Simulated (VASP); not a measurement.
# Ga15CuHN16 (a cell with a defect) in VASP: a series of runs

Runs on Ga15CuHN16 (a cell with a defect). Level: PBE. Tasks: single point.

All numbers are computed with VASP 6.6.1; they aren't measurements. Logs are shortened: lines on timing, memory, paths and dates and some standing lists are left out, and cuts for length are marked.

**1. The cell of the first run**

The cell holds a defect, 33 atoms: a = 6.437 Å, b = 6.437 Å, c = 10.487 Å, α = 90.00°, β = 90.00°, γ = 120.00°.

**2. Single point, PBE**

Contents of INCAR:

```
SYSTEM = Ga15CuHN16
PREC     = Accurate       ! precision mode
ENCUT    = 520            ! plane-wave cutoff, eV
EDIFF    = 1E-6           ! SCF threshold, eV
ISMEAR   = 0              ! smearing method
SIGMA    = 0.01           ! smearing width, eV
LREAL    = Auto         
LASPH    = .True.         ! aspherical terms in the spheres
NELM     = 120            ! most SCF steps
ALGO     = Normal         ! electronic algorithm
ISIF     = 2              ! what is computed and relaxed
LWAVE    = .False.        ! write WAVECAR
LCHARG   = .False.        ! write CHGCAR
GGA      = PE             ! functional
NELECT   = 288.0        
NBANDS   = 166            ! bands
GGA_COMPAT= .False.      
ISYM     = -1
```

Contents of KPOINTS:

```
explicit points
1
Reciprocal
  0.25000000   0.25000000   0.25000000 1
```

Contents of POSCAR:

```
Ga15CuHN16
1.0
    6.4372426888      0.0000000007      0.0000000000
   -3.2186213488      5.5748157007      0.0000000000
    0.0000000000      0.0000000000     10.4870679900
Ga N Cu H
15 16 1 1
Direct
    0.3488879893      0.1738251823      0.2432397207
    0.1608548478      0.3433189796      0.5027137174
    0.3357122203      0.1669320907      0.7491065195
    0.1677531295      0.3367691216      0.9996266336
    0.3383568155      0.6691386132      0.2491732704
    0.1566041825      0.8140907043      0.5038912805
    0.3372106793      0.6673635019      0.7500932795
    0.1674744366      0.8361291897      0.9991607364
    0.8395037516      0.1702371062      0.2523874606
    0.8319552005      0.1668945100      0.7491078485
    0.6691700425      0.3371223355      0.9960672847
    0.8379482627      0.6696537266      0.2502053209
    0.6702726663      0.8408949354      0.4978153569
    0.8302011968      0.6625027500      0.7494708092
    0.6685314904      0.8377113306      1.0003925617
    0.2709348519      0.1335038092      0.4253085663
    0.1738923046      0.3379183242      0.1863848696
    0.3326136241      0.1686873416      0.9396507379
    0.1677130628      0.3339256909      0.6901554251
    0.3361186702      0.6693910195      0.4376425342
    0.1731472221      0.8360223243      0.1859336840
    0.3355306427      0.6699863751      0.9379717725
    0.1664945491      0.8318229186      0.6915991551
    0.8352226185      0.1667563351      0.4356535509
    0.6772250723      0.3386728461      0.1845672147
    0.8364650524      0.1686944504      0.9391622068
    0.6648389946      0.3311104418      0.7021044592
    0.8349449764      0.6835922596      0.4319096577
    0.6700192341      0.8366744817      0.1868053744
    0.8354752510      0.6723701188      0.9397080843
    0.6685936722      0.8344435658      0.6884496444
    0.7154304089      0.3692258877      0.5151553019
    0.0904289694      0.0409807704      0.3951221231
```

Potentials or basis: VASP PAW PBE potentials, release 64 (Ga_d, N, Cu, H).

On the command line:

```sh
$ cat potpaw_PBE.64/Ga_d/POTCAR potpaw_PBE.64/N/POTCAR potpaw_PBE.64/Cu/POTCAR potpaw_PBE.64/H/POTCAR > POTCAR
$ mpirun -np 1 vasp_std > vasp.out
```

OUTCAR:

```text
SYSTEM = Ga15CuHN16
   PREC = Accurate
   ENCUT = 520
   EDIFF = 1E-6
   ISMEAR = 0
   LREAL = Auto
   LASPH = .True.
   NELM = 120
   ISIF = 2
   GGA = PE
   NELECT = 288.0
   ISYM = -1

 ion  position               nearest neighbor table
   1  0.349  0.174  0.243-  25 1.93  16 1.96  21 1.98  17 1.98
   2  0.161  0.343  0.503-  20 1.94  24 1.95  19 1.97  16 1.99
   3  0.336  0.167  0.749-  27 1.90  23 1.96  19 1.97  18 2.00
   4  0.168  0.337  1.000-  26 1.95  17 1.96  18 1.96  22 1.97
   5  0.338  0.669  0.249-  17 1.96  29 1.96  21 1.97  20 1.98
   6  0.157  0.814  0.504-  20 1.94  28 1.96  23 1.97  16 1.98  32 2.85
   7  0.337  0.667  0.750-  31 1.96  19 1.96  23 1.97  22 1.97
   8  0.167  0.836  0.999-  30 1.95  18 1.96  21 1.96  22 1.97
   9  0.840  0.170  0.252-  24 1.92  25 1.98  29 1.98  17 1.99
  10  0.832  0.167  0.749-  27 1.91  31 1.96  19 1.97  26 1.99
  11  0.669  0.337  0.996-  30 1.96  26 1.96  18 1.97  25 1.98
  12  0.838  0.670  0.250-  28 1.91  25 1.97  29 1.98  21 1.99
[... 18 lines left out ...]
  31  0.669  0.834  0.688-   7 1.96  10 1.96  14 1.97  13 2.00
  32  0.715  0.369  0.515-  28 1.97  27 1.98  24 2.00   6 2.85
  33  0.090  0.041  0.395-  16 1.06

IMPORTANT INFORMATION: All symmetrisations will be switched off!
NOSYMM: (Re-)initialisation of all symmetry stuff for point group C_1.

----------------------------------------------------------------------------------------

                                     Primitive cell

  volume of cell :     376.3436

  direct lattice vectors                    reciprocal lattice vectors
     6.437242689  0.000000001  0.000000000     0.155346015  0.089689064  0.000000000
    -3.218621349  5.574815701  0.000000000    -0.000000000  0.179378127  0.000000000
     0.000000000  0.000000000 10.487067990     0.000000000  0.000000000  0.095355537

  length of vectors
     6.437242689  6.437242693 10.487067990     0.179378127  0.179378127  0.095355537

  position of ions in fractional coordinates (direct lattice)
     0.348887989  0.173825182  0.243239721
     0.160854848  0.343318980  0.502713717
     0.335712220  0.166932091  0.749106520
     0.167753129  0.336769122  0.999626634
     0.338356815  0.669138613  0.249173270
     0.156604182  0.814090704  0.503891280
[... 25 lines left out ...]
     0.715430409  0.369225888  0.515155302
     0.090428969  0.040980770  0.395122123

  ion indices of the primitive-cell ions
   primitive index   ion index
                 1           1
                 2           2
                 3           3
                 4           4
                 5           5
                 6           6
[... 25 lines left out ...]
                32          32
                33          33

----------------------------------------------------------------------------------------

 KPOINTS: explicit points

Read explicit list of k-points.

 Found      1 k-points:

 Following reciprocal coordinates:
            Coordinates               Weight
  0.250000  0.250000  0.250000      1.000000
   k-points           NKPTS =      1   k-points in BZ     NKDIM =      1   number of bands    NBANDS=    166
   number of dos      NEDOS =    301   number of ions     NIONS =     33
   total plane-waves  NPLWV = 184320
   dimension x,y,z NGX =    48 NGY =   48 NGZ =   80
   dimension x,y,z NGXF=    96 NGYF=   96 NGZF=  160
   ions per type =              15  16   1   1
   NGX,Y,Z   is equivalent  to a cutoff of  12.40, 12.40, 12.68 a.u.
   NGXF,Y,Z  is equivalent  to a cutoff of  24.79, 24.79, 25.36 a.u.
 SYSTEM =  Ga15CuHN16
   PREC   = accura    normal or accurate (medium, high low for compatibility)
   ISTART =      0    job   : 0-new  1-cont  2-samecut
   ICHARG =      2    charge: 1-file 2-atom 10-const
   ISPIN  =      1    spin polarized calculation?
   LNONCOLLINEAR =      F non collinear calculations
   LSORBIT =      F    spin-orbit coupling
   LASPH  =      T    aspherical Exc in radial PAW
   ENCUT  =  520.0 eV  38.22 Ry    6.18 a.u.  11.97 11.97 19.50*2*pi/ulx,y,z
   NELM   =    120;   NELMIN=  2; NELMDL= -5     # of ELM steps
   EDIFF  = 0.1E-05   stopping-criterion for ELM
   LREAL  =      T    real-space projection
   EDIFFG = 0.1E-04   stopping-criterion for IOM
   NSW    =      0    number of steps for IOM
   IBRION =     -1    ionic relax: 0-MD 1-quasi-New 2-CG
   NFREE  =      0    steps in history (QN), initial steepest desc. (CG)
   ISIF   =      2    stress and relaxation
   ISYM   =     -1    0-nonsym 1-usesym 2-fastsym
   POTIM  = 0.5000    time-step for ionic-motion
   TEBEG  =    0.0;   TEEND  =   0.0 temperature during run
   PSTRESS=    0.0 pullay stress
   NELECT =     288.0000    total number of electrons
   NUPDOWN=      -1.0000    fix difference up-down
   EMIN   =  10.00;   EMAX   =-10.00  energy-range for DOS
   EFERMI =   0.00;   METHOD = LEGACY
   ISMEAR =     0;   SIGMA  =   0.01  broadening in eV -4-tet -1-fermi 0-gaus
   EFERMI_NEDOS =   21; number of points for ismear=-14 and -15
   IALGO  =     38    algorithm
   IMIX   =      4    mixing-type and parameters
     AMIX     =   0.40;   BMIX     =  1.00
     AMIX_MAG =   1.60;   BMIX_MAG =  1.00
  volume/ion in A,a.u.               =      11.40        76.96
  Fermi-wavevector in a.u.,A,eV,Ry     =   1.497422  2.829717 30.507965  2.242272
  Thomas-Fermi vector in A             =   2.609312
   LORBIT       =      0    0 simple, 1 ext, 2 COOP (PROOUT), +10 PAW based schemes
   GGA     = PE    functional components
   LHFCALC =     F    Hartree Fock is set to
   AEXX    =    0.0000 exact exchange contribution
   IVDW    =     0    specifies the selected vdW correction
   LEPSILON=     F    determine dielectric tensor
   LRPA    =     F    only Hartree local field effects (RPA)
 non-spin polarized calculation
 Gauss-broadening in eV      SIGMA  =   0.01
  energy-cutoff  :      520.00
  volume of cell :      376.34
 maximum number of plane-waves:     10144
 NGX is ok and might be reduce to    48

 number of electron     287.9999963 magnetization

 Free energy of the ion-electron system (eV)
  ---------------------------------------------------
  ext. energy  EPLUGINS =         0.00000000
  ---------------------------------------------------
  free energy    TOTEN  =      -192.60864786 eV

  energy without entropy =     -192.60864786  energy(sigma->0) =     -192.60864786

 E-fermi :   6.7609     XC(G=0): -11.5654

 val. band max:        6.7016388222   @ k =   0.2500   0.2500   0.2500
 cond. band min:       8.8737156594   @ k =   0.2500   0.2500   0.2500
 fundamental gap:      2.1720768372
 Fermi energy:         6.7609158351

 k-point     1 :       0.2500    0.2500    0.2500
  band No.  band energies     occupation
      1     -11.1396      2.00000
      2     -10.5090      2.00000
      3     -10.3097      2.00000
      4     -10.2703      2.00000
      5     -10.2170      2.00000
      6     -10.1540      2.00000
[... 148 lines left out ...]
    155      10.8977      0.00000
    156      11.0062      0.00000
 [bands above 156 left out]

------------------------ aborting loop because EDIFF is reached ----------------------------------------

  FORCE on cell =-STRESS in cart. coord.  units (eV):
  Direction    XX          YY          ZZ          XY          YZ          ZX
  --------------------------------------------------------------------------------------
  -------------------------------------------------------------------------------------
  Total       14.4270743      9.9565335     21.0082245     -7.3048642     -0.6707062     -0.9148178
  in kB       61.4192304     42.3871543     89.4366349    -31.0984146     -2.8553438     -3.8945807
  external PRESSURE =      64.4143399 kB  Pullay stress =       0.0000000 kB

 VOLUME and BASIS-vectors are now :
 -----------------------------------------------------------------------------
  energy-cutoff  :      520.00
  volume of cell :      376.34
      direct lattice vectors                 reciprocal lattice vectors
     6.437242689  0.000000001  0.000000000     0.155346015  0.089689064  0.000000000
    -3.218621349  5.574815701  0.000000000    -0.000000000  0.179378127  0.000000000
     0.000000000  0.000000000 10.487067990     0.000000000  0.000000000  0.095355537

 POSITION                                       TOTAL-FORCE (eV/Angst)
 -----------------------------------------------------------------------------------
      1.68640      0.96904      2.55087         0.010416      0.004013     -0.005617
     -0.06955      1.91394      5.27199         0.002121      0.004253      0.001503
      1.62377      0.93062      7.85593         0.013816      0.006758     -0.008802
     -0.00406      1.87743     10.48315        -0.005377     -0.002995     -0.000432
      0.02438      3.73032      2.61310        -0.002705      0.001273      0.006358
     -1.61215      4.53841      5.28434         0.004821     -0.008028      0.001972
[... 25 lines left out ...]
      3.41700      2.05837      5.40247        -0.030901      0.002846     -0.011151
      0.45021      0.22846      4.14367        -0.030202     -0.022317     -0.012166
 -----------------------------------------------------------------------------------
    total drift:                               -0.008299     -0.002214      0.004455

  FREE ENERGIE OF THE ION-ELECTRON SYSTEM (eV)
  ---------------------------------------------------
  free  energy   TOTEN  =      -192.6086478622 eV

  energy  without entropy=     -192.6086478622  energy(sigma->0) =     -192.60864786
```

It took 6.4 min on 1 thread of Intel Xeon 8259CL, shared host; peak memory 0.46 GiB.

Results:

```
Free energy   : -192.6086 eV
Largest force : 0.044 eV/Å
```

Forces in eV/Å, atoms in the order of the input:
```
Ga   0.010  0.004 -0.006
Ga   0.002  0.004  0.002
Ga   0.014  0.007 -0.009
Ga  -0.005 -0.003  0.000
Ga  -0.003  0.001  0.006
Ga   0.005 -0.008  0.002
Ga   0.003  0.000 -0.002
Ga  -0.002 -0.002  0.004
Ga   0.000 -0.003  0.018
Ga  -0.012  0.004 -0.002
Ga   0.003  0.001 -0.005
Ga  -0.001 -0.003  0.022
Ga   0.013  0.000 -0.014
Ga   0.002 -0.009 -0.006
Ga   0.000  0.003  0.005
N    0.026  0.033  0.011
N    0.003  0.000 -0.003
N   -0.003 -0.002  0.003
N   -0.002 -0.002  0.001
N   -0.006  0.000  0.008
N    0.000 -0.001 -0.009
N    0.002 -0.001 -0.003
N   -0.004  0.001  0.000
N    0.025 -0.013 -0.017
N   -0.004 -0.001  0.000
N    0.004  0.000  0.003
N   -0.004 -0.009  0.031
N   -0.001  0.014 -0.014
N   -0.001 -0.002 -0.009
N    0.000  0.003  0.001
N   -0.004  0.002  0.004
Cu  -0.031  0.003 -0.011
H   -0.030 -0.022 -0.012
```

Caveat: the cell carries a net charge on a neutralising background, which shifts energy and pressure; the cell is charged against a uniform background, so pressure and absolute levels hang on convention.

**3. Single point, PBE**

Contents of INCAR:

```
PREC = Accurate
ENCUT = 520
EDIFF = 1E-6
ISMEAR = 0
SIGMA = 0.01
LREAL = Auto
LASPH = True
NELM = 120
ALGO = Normal
ISIF = 2
LWAVE = False
LCHARG = True
GGA = PE
LELF = True
LVHAR = True
NBANDS = 166
NELECT = 286.0
GGA_COMPAT = False
ISYM = -1
```

KPOINTS is that of step 2.

Contents of POSCAR:

```
Ga15CuHN16
1.0
    6.4372426888      0.0000000007      0.0000000000
   -3.2186213488      5.5748157007      0.0000000000
    0.0000000000      0.0000000000     10.4870679900
Ga N Cu H
15 16 1 1
Direct
    0.3404138320      0.1685994221      0.2417795574
    0.1699726354      0.3457457624      0.5084840428
    0.3421106479      0.1652163354      0.7479892643
    0.1679620751      0.3344067082      0.9994652714
    0.3323546834      0.6651135778      0.2498075314
    0.1652976567      0.8229896866      0.5079279882
    0.3408111563      0.6655284147      0.7549816132
    0.1677385919      0.8336215129      0.9992360190
    0.8331543377      0.1668624944      0.2510300450
    0.8418556518      0.1621027252      0.7509201754
    0.6701596403      0.3345776661      0.9993988250
    0.8319424454      0.6663537148      0.2491789922
    0.6582742143      0.8335235515      0.5045636249
    0.8398788672      0.6657814265      0.7507142250
    0.6682391638      0.8338862357      1.0007987615
    0.2700234511      0.1347131031      0.4277597433
    0.1666172232      0.3325026208      0.1892351470
    0.3377299871      0.1684744022      0.9382774110
    0.1762296128      0.3338382590      0.6929349103
    0.3313104086      0.6671268745      0.4393935718
    0.1655331366      0.8310909627      0.1888854217
    0.3358163445      0.6673494481      0.9414902755
    0.1736799849      0.8309952557      0.6922613195
    0.8309760607      0.1614547731      0.4470632867
    0.6714730239      0.3349981224      0.1889234939
    0.8347817448      0.1663598887      0.9391558150
    0.6790505889      0.3308099897      0.6854760006
    0.8296252951      0.6805087068      0.4415128423
    0.6666041795      0.8339362320      0.1908458141
    0.8347989812      0.6662853479      0.9387029871
    0.6715924852      0.8299042351      0.6915510917
    0.7271014182      0.3716485897      0.4999276290
    0.0913673859      0.0429939867      0.3960656519
```

Potentials or basis: VASP PAW PBE potentials, release 64 (Ga_d, N, Cu, H).

On the command line:

```sh
$ cat potpaw_PBE.64/Ga_d/POTCAR potpaw_PBE.64/N/POTCAR potpaw_PBE.64/Cu/POTCAR potpaw_PBE.64/H/POTCAR > POTCAR
$ mpirun -np 1 vasp_std > vasp.out
```

Wall time 8 min (1 thread of Intel Xeon 8259CL, shared host); peak memory 0.46 GiB.

It converged, with:

* Free energy: -203.7539 eV
* Largest force: 0.059 eV/Å

Forces in eV/Å, atoms in the order of the input:
```
Ga   0.010  0.005 -0.006
Ga  -0.015  0.006  0.003
Ga   0.000 -0.003 -0.011
Ga   0.001  0.006 -0.002
Ga  -0.001  0.003 -0.005
Ga   0.010  0.008  0.014
Ga  -0.003 -0.002 -0.001
Ga   0.003 -0.001  0.000
Ga  -0.004  0.000  0.006
Ga  -0.005 -0.001 -0.011
Ga  -0.001  0.003  0.000
Ga   0.000 -0.004 -0.001
Ga   0.011  0.004 -0.004
Ga  -0.002 -0.004 -0.003
Ga   0.000 -0.003 -0.005
N    0.024  0.022  0.010
N    0.001  0.003 -0.002
N    0.004 -0.001  0.008
N    0.001  0.000 -0.003
N   -0.003 -0.004  0.005
N    0.004 -0.001  0.000
N    0.001 -0.001  0.000
N    0.003  0.001 -0.010
N    0.043 -0.023 -0.010
N   -0.001  0.000  0.004
N   -0.004  0.000  0.006
N    0.002 -0.007  0.059
N   -0.017  0.053 -0.014
N    0.000 -0.002  0.003
N   -0.005 -0.001  0.004
N   -0.002  0.002  0.002
Cu  -0.022 -0.044 -0.020
H   -0.036 -0.015 -0.014
```

Levels at points of the mesh, in eV from the Fermi level:
```
           k point  band 141  band 142  band 143  band 144  band 145  band 146
(0.25, 0.25, 0.25)     -0.76     -0.67     -0.10      0.15      4.02      4.76
```

Caveat: the cell carries a net charge on a neutralising background, which shifts energy and pressure; the cell is charged against a uniform background, so pressure and absolute levels hang on convention.

(Part 1 of 2 ends here.)
